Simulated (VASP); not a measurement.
# TiO2 (I4_1/amd) in VASP: a series of runs

The runs below take TiO2 through relaxation of the atoms, single point, with LDA.

All numbers are computed with VASP 6.6.1; they aren't measurements. Logs are shortened: lines on timing, memory, paths and dates and some standing lists are left out, and cuts for length are marked.

## Step 1: The cell of the first run

Symmetry: I4_1/amd, No. 141, tetragonal system. Conventional cell: a = 3.784 Å, b = 3.784 Å, c = 9.515 Å, α = 90.00°, β = 90.00°, γ = 90.00°. Ti (site symmetry -4m2) has 6 O at 1.93 to 1.98 Å within 2.6 Å. Within 2.6 Å of O (site symmetry 2mm) lie 3 Ti at 1.93 to 1.98 Å and 2 O at 2.47 Å.

## Step 2: Relaxation of the atoms, LDA

Contents of INCAR:

```
SYSTEM = TiO2
ALGO     = Normal         ! electronic algorithm
EDIFF    = 1E-7           ! SCF threshold, eV
EDIFFG   = -0.002         ! ionic threshold
ENCUT    = 520            ! plane-wave cutoff, eV
IBRION   = 2              ! ionic algorithm
ISIF     = 2              ! what is computed and relaxed
ISMEAR   = 0              ! smearing method
LASPH    = .True.         ! aspherical terms in the spheres
LCHARG   = .False.        ! write CHGCAR
LREAL    = .False.        ! projectors in reciprocal space
LWAVE    = .False.        ! write WAVECAR
NELM     = 60             ! most SCF steps
NSW      = 80             ! ionic steps
PREC     = Accurate       ! precision mode
SIGMA    = 0.01           ! smearing width, eV
```

Contents of KPOINTS:

```
k-points
0
Gamma
  6 6 6
  0 0 0
```

Contents of POSCAR:

```
TiO2
1.0
   -1.8921000000      1.8921000000      4.7573000000
    1.8921000000     -1.8921000000      4.7573000000
    1.8921000000      1.8921000000     -4.7573000000
Ti O
2 4
Direct
    0.0000000000      0.0000000000      0.0000000000
    0.7500000000      0.2500000000      0.5000000000
    0.2081000000      0.2081000000      0.0000000000
    0.9581000000      0.4581000000      0.5000000000
    0.5419000000      0.0419000000      0.5000000000
    0.7919000000      0.7919000000      0.0000000000
```

Potentials or basis: VASP PAW LDA potentials, release 64 (Ti_sv, O).

Launch:

```console
$ cat potpaw_LDA.64/Ti_sv/POTCAR potpaw_LDA.64/O/POTCAR > POTCAR
$ mpirun -np 1 vasp_std > vasp.out
```

OUTCAR:

```text
SYSTEM = TiO2
   EDIFF = 1E-7
   EDIFFG = -0.002
   ENCUT = 520
   IBRION = 2
   ISIF = 2
   ISMEAR = 0
   LASPH = .True.
   LREAL = .False.
   NELM = 60
   NSW = 80
   PREC = Accurate

 ion  position               nearest neighbor table
   1  0.000  0.000  0.000-   5 1.93   4 1.93   5 1.93   4 1.93   3 1.98   6 1.98
   2  0.750  0.250  0.500-   6 1.93   3 1.93   6 1.93   3 1.93   4 1.98   5 1.98
   3  0.208  0.208  0.000-   2 1.93   2 1.93   1 1.98
   4  0.958  0.458  0.500-   1 1.93   1 1.93   2 1.98
   5  0.542  0.042  0.500-   1 1.93   1 1.93   2 1.98
   6  0.792  0.792  0.000-   2 1.93   2 1.93   1 1.98

  LATTYP: Found a body centered tetragonal cell.
 ALAT       =     3.7842000000
 C/A-ratio  =     2.5142962846

  Lattice vectors:

 A1 = (  -1.8921000000,   1.8921000000,   4.7573000000)
 A2 = (   1.8921000000,  -1.8921000000,   4.7573000000)
 A3 = (   1.8921000000,   1.8921000000,  -4.7573000000)

Analysis of symmetry for initial positions (statically):
=====================================================================
 Subroutine PRICEL returns:
 Original cell was already a primitive cell.

 Routine SETGRP: Setting up the symmetry group for a
 body centered tetragonal supercell.

 Subroutine GETGRP returns: Found 16 space group operations
 (whereof  8 operations were pure point group operations)
 out of a pool of 16 trial point group operations.

The static configuration has the point symmetry D_2d.
 The point group associated with its full space group is D_4h.

Analysis of symmetry for dynamics (positions and initial velocities):
=====================================================================
 Subroutine PRICEL returns:
 Original cell was already a primitive cell.

 Routine SETGRP: Setting up the symmetry group for a
 body centered tetragonal supercell.

 Subroutine GETGRP returns: Found 16 space group operations
 (whereof  8 operations were pure point group operations)
 out of a pool of 16 trial point group operations.

The dynamic configuration has the point symmetry D_2d.
 The point group associated with its full space group is D_4h.

 Subroutine INISYM returns: Found 16 space group operations
 (whereof  8 operations are pure point group operations),
 and found     1 'primitive' translations

----------------------------------------------------------------------------------------

                                     Primitive cell

  volume of cell :      68.1253

  direct lattice vectors                    reciprocal lattice vectors
    -1.892100000  1.892100000  4.757300000     0.000000000  0.264256646  0.105101633
     1.892100000 -1.892100000  4.757300000     0.264256646  0.000000000  0.105101633
     1.892100000  1.892100000 -4.757300000     0.264256646  0.264256646  0.000000000

  length of vectors
     5.458203744  5.458203744  5.458203744     0.284390450  0.284390450  0.373715333

  position of ions in fractional coordinates (direct lattice)
     0.000000000  0.000000000  0.000000000
     0.750000000  0.250000000  0.500000000
     0.208100000  0.208100000  0.000000000
     0.958100000  0.458100000  0.500000000
     0.541900000  0.041900000  0.500000000
     0.791900000  0.791900000  0.000000000

  ion indices of the primitive-cell ions
   primitive index   ion index
                 1           1
                 2           2
                 3           3
                 4           4
                 5           5
                 6           6

----------------------------------------------------------------------------------------

 KPOINTS: k-points

Automatic generation of k-mesh.
 Grid dimensions read from file:
 generate k-points for:    6    6    6

 Generating k-lattice:

  Cartesian coordinates                     Fractional coordinates (reciprocal lattice)
     0.000000000  0.044042774  0.017516939     0.166666667  0.000000000 -0.000000000
     0.044042774  0.000000000  0.017516939     0.000000000  0.166666667 -0.000000000
     0.044042774  0.044042774  0.000000000     0.000000000  0.000000000  0.166666667

  Length of vectors
     0.047398408  0.047398408  0.062285889

  Shift w.r.t. Gamma in fractional coordinates (k-lattice)
     0.000000000  0.000000000  0.000000000

 Subroutine IBZKPT returns following result:
 ===========================================

 Found     30 irreducible k-points:

 Following reciprocal coordinates:
            Coordinates               Weight
  0.000000  0.000000  0.000000      1.000000
  0.166667 -0.000000  0.000000      8.000000
  0.333333  0.000000  0.000000      8.000000
  0.500000  0.000000  0.000000      4.000000
  0.166667  0.166667  0.000000      8.000000
  0.333333  0.166667 -0.000000     16.000000
[... 16 lines left out ...]
 -0.333333 -0.333333  0.166667      8.000000
 -0.166667 -0.333333  0.166667      8.000000
 [... further k-points ...]
   k-points           NKPTS =     30   k-points in BZ     NKDIM =     30   number of bands    NBANDS=     28
   number of dos      NEDOS =    301   number of ions     NIONS =      6
   total plane-waves  NPLWV =  74088
   dimension x,y,z NGX =    42 NGY =   42 NGZ =   42
   dimension x,y,z NGXF=    84 NGYF=   84 NGZF=   84
   ions per type =               2   4
   NGX,Y,Z   is equivalent  to a cutoff of  12.79, 12.79, 12.79 a.u.
   NGXF,Y,Z  is equivalent  to a cutoff of  25.58, 25.58, 25.58 a.u.
 SYSTEM =  TiO2
   PREC   = accura    normal or accurate (medium, high low for compatibility)
   ISTART =      0    job   : 0-new  1-cont  2-samecut
   ICHARG =      2    charge: 1-file 2-atom 10-const
   ISPIN  =      1    spin polarized calculation?
   LNONCOLLINEAR =      F non collinear calculations
   LSORBIT =      F    spin-orbit coupling
   LASPH  =      T    aspherical Exc in radial PAW
   ENCUT  =  520.0 eV  38.22 Ry    6.18 a.u.  10.15 10.15 10.15*2*pi/ulx,y,z
   NELM   =     60;   NELMIN=  2; NELMDL= -5     # of ELM steps
   EDIFF  = 0.1E-06   stopping-criterion for ELM
   LREAL  =      F    real-space projection
   EDIFFG = -.2E-02   stopping-criterion for IOM
   NSW    =     80    number of steps for IOM
   IBRION =      2    ionic relax: 0-MD 1-quasi-New 2-CG
   NFREE  =      1    steps in history (QN), initial steepest desc. (CG)
   ISIF   =      2    stress and relaxation
   ISYM   =      2    0-nonsym 1-usesym 2-fastsym
   POTIM  = 0.5000    time-step for ionic-motion
   TEBEG  =    0.0;   TEEND  =   0.0 temperature during run
   PSTRESS=    0.0 pullay stress
   NELECT =      48.0000    total number of electrons
   NUPDOWN=      -1.0000    fix difference up-down
   EMIN   =  10.00;   EMAX   =-10.00  energy-range for DOS
   EFERMI =   0.00;   METHOD = LEGACY
   ISMEAR =     0;   SIGMA  =   0.01  broadening in eV -4-tet -1-fermi 0-gaus
   EFERMI_NEDOS =   21; number of points for ismear=-14 and -15
   IALGO  =     38    algorithm
   IMIX   =      4    mixing-type and parameters
     AMIX     =   0.40;   BMIX     =  1.00
     AMIX_MAG =   1.60;   BMIX_MAG =  1.00
  volume/ion in A,a.u.               =      11.35        76.62
  Fermi-wavevector in a.u.,A,eV,Ry     =   1.456752  2.752862 28.873289  2.122127
  Thomas-Fermi vector in A             =   2.573634
   LORBIT       =      0    0 simple, 1 ext, 2 COOP (PROOUT), +10 PAW based schemes
   GGA     = CA    functional components
   LHFCALC =     F    Hartree Fock is set to
   AEXX    =    0.0000 exact exchange contribution
   IVDW    =     0    specifies the selected vdW correction
   LEPSILON=     F    determine dielectric tensor
   LRPA    =     F    only Hartree local field effects (RPA)
 conjugate gradient relaxation of ions
 non-spin polarized calculation
 Gauss-broadening in eV      SIGMA  =   0.01
  energy-cutoff  :      520.00
  volume of cell :       68.13
 maximum number of plane-waves:      1850
 NGX is ok and might be reduce to    42

--------------------------------------- Ionic step        1  -------------------------------------------

 number of electron      47.9999989 magnetization

 Free energy of the ion-electron system (eV)
  ---------------------------------------------------
  ext. energy  EPLUGINS =         0.00000000
  ---------------------------------------------------
  free energy    TOTEN  =       -58.80898638 eV

  energy without entropy =      -58.80898638  energy(sigma->0) =      -58.80898638

------------------------ aborting loop because EDIFF is reached ----------------------------------------

  FORCE on cell =-STRESS in cart. coord.  units (eV):
  Direction    XX          YY          ZZ          XY          YZ          ZX
  --------------------------------------------------------------------------------------
  -------------------------------------------------------------------------------------
  Total       -2.4894987     -2.4894987     -2.0905307      0.0000000     -0.0000000      0.0000000
  in kB      -58.5482325    -58.5482325    -49.1652692      0.0000000     -0.0000000      0.0000000
  external PRESSURE =     -55.4205781 kB  Pullay stress =       0.0000000 kB
[... 65 lines left out ...]
  energy  without entropy=      -58.8099479185  energy(sigma->0) =      -58.80994792

--------------------------------------- Ionic step        3  -------------------------------------------

 number of electron      47.9999991 magnetization

 Free energy of the ion-electron system (eV)
  ---------------------------------------------------
  ext. energy  EPLUGINS =         0.00000000
  ---------------------------------------------------
  free energy    TOTEN  =       -58.81001204 eV

  energy without entropy =      -58.81001204  energy(sigma->0) =      -58.81001204

 E-fermi :   3.1343     XC(G=0): -11.3406

 val. band max:        3.0348191691   @ k =   0.5000   0.5000   0.0000
 cond. band min:       5.0927484268   @ k =   0.0000   0.0000   0.0000
 fundamental gap:      2.0579292576
 Fermi energy:         3.1342501305

 k-point     1 :       0.0000    0.0000    0.0000
  band No.  band energies     occupation
      1     -52.5643      2.00000
      2     -52.4988      2.00000
      3     -29.4517      2.00000
      4     -29.1933      2.00000
      5     -29.1933      2.00000
      6     -29.1172      2.00000
[... 733 lines left out ...]
     27       6.5388      0.00000
     28       6.6835      0.00000

 [... further k-points ...]

------------------------ aborting loop because EDIFF is reached ----------------------------------------

  FORCE on cell =-STRESS in cart. coord.  units (eV):
  Direction    XX          YY          ZZ          XY          YZ          ZX
  --------------------------------------------------------------------------------------
  -------------------------------------------------------------------------------------
  Total       -2.4999924     -2.4999924     -1.6741836      0.0000000     -0.0000000      0.0000000
  in kB      -58.7950231    -58.7950231    -39.3735845      0.0000000     -0.0000000      0.0000000
  external PRESSURE =     -52.3212102 kB  Pullay stress =       0.0000000 kB
[... 21 lines left out ...]
  FREE ENERGIE OF THE ION-ELECTRON SYSTEM (eV)
  ---------------------------------------------------
  free  energy   TOTEN  =       -58.8100120397 eV

  energy  without entropy=      -58.8100120397  energy(sigma->0) =      -58.81001204

 reached required accuracy - stopping structural energy minimisation
```

Wall time 3.6 min (1 thread of Intel Xeon (Emerald Rapids), shared host); peak memory 0.24 GiB.

Results:

| Property | Result |
| --- | --- |
| Free energy | -58.8100 eV |
| Energy gained by relaxing | 0.2 meV/atom |
| Ionic steps | 3 |
| Pressure after relaxing | -5.2 GPa |
| Band gap on the k mesh | 2.06 eV (least direct gap 2.36 eV) |

Stress tensor (GPa, compression positive):
```
-5.88  0.00  0.00
 0.00 -5.88  0.00
 0.00  0.00 -3.94
```

The path:
```
step  energy change (eV)  largest force (eV/Å)  pressure (GPa)
   1              0.0000                0.0891           -5.54
   2             -0.0010                0.0222           -5.31
   3             -0.0010                0.0005           -5.23
```

Final structure:
```
Ti O
1.0
    -1.89210    1.89210    4.75730
     1.89210   -1.89210    4.75730
     1.89210    1.89210   -4.75730
Ti O
2 4
Direct
  0.00000 0.00000 0.00000
  0.75000 0.25000 0.50000
  0.20750 0.20750 0.00000
  0.95750 0.45750 0.50000
  0.54250 0.04250 0.50000
  0.79250 0.79250 0.00000
```

A k mesh can miss the band edges. A hybrid or GW would open this gap; LDA tends to underestimate it.

## Step 3: Single point, LDA

Contents of INCAR:

```
SYSTEM = TiO2
  ALGO = Normal
  EDIFF = 1E-6
  ENCUT = 1340
  GGA_COMPAT = .FALSE.
  ISIF = 2
  ISMEAR = 0
  LASPH = .TRUE.
  LCHARG = .TRUE.
  LELF = .TRUE.
  LREAL = .FALSE.
  LVHAR = .TRUE.
  LWAVE = .FALSE.
  NBANDS = 33
  NELM = 120
  PREC = Accurate
  SIGMA = 0.01
```

Contents of KPOINTS:

```
k-points
0
G
  6 6 6
  0 0 0
```

Contents of POSCAR:

```
TiO2
1.0
   -1.8921000000      1.8921000000      4.7573000000
    1.8921000000     -1.8921000000      4.7573000000
    1.8921000000      1.8921000000     -4.7573000000
Ti O
2 4
Direct
    0.0000000000      0.0000000000      0.0000000000
    0.7500000000      0.2500000000      0.5000000000
    0.2072533181      0.2072533181      0.0000000000
    0.9572533181      0.4572533181      0.5000000000
    0.5427466819      0.0427466819      0.5000000000
    0.7927466819      0.7927466819      0.0000000000
```

Potentials or basis: VASP PAW LDA potentials, release 64 (Ti_sv, O_h).

Launch:

```console
$ cat potpaw_LDA.64/Ti_sv/POTCAR potpaw_LDA.64/O_h/POTCAR > POTCAR
$ mpirun -np 1 vasp_std > vasp.out
```

Run time: 18 min. Hardware: 1 thread of Intel Xeon Platinum 8259CL at 2.50GHz (Skylake/Cascade Lake), shared host; peak memory 0.59 GiB.

It converged, with:

```yaml
Free_energy: -58.8545 eV
Pressure: -5.4 GPa
Largest_force: 0.034 eV/Å
Band_gap_on_the_k_mesh: 2.07 eV (least direct gap 2.36 eV)
```

Forces on the atoms (eV/Å):
```
Ti   0.000  0.000  0.000
Ti   0.000  0.000  0.000
O    0.000  0.000  0.034
O    0.000  0.000  0.034
O    0.000  0.000 -0.034
O    0.000  0.000 -0.034
```

Stress tensor (GPa, compression positive):
```
-6.14  0.00  0.00
 0.00 -6.14  0.00
 0.00  0.00 -3.89
```

Levels at points of the mesh, in eV from the valence-band top:
```tsv
k point	band 21	band 22	band 23	band 24	band 25	band 26	band 27	band 28
(0.00, 0.00, 0.00)	-0.69	-0.69	-0.42	-0.42	2.07	2.84	4.03	4.03
(0.50, 0.00, 0.00)	-1.95	-0.92	-0.76	-0.57	3.22	3.57	3.58	3.67
(0.50, 0.50, 0.00)	-2.02	-2.02	0.00	0.00	3.34	3.34	3.84	3.84
(0.50, 0.50, 0.50)	-1.20	-1.20	-0.05	-0.05	2.45	2.45	3.79	3.79
```

Caveat: the cell stands under tension. A hybrid or GW would open this gap; LDA tends to underestimate it.
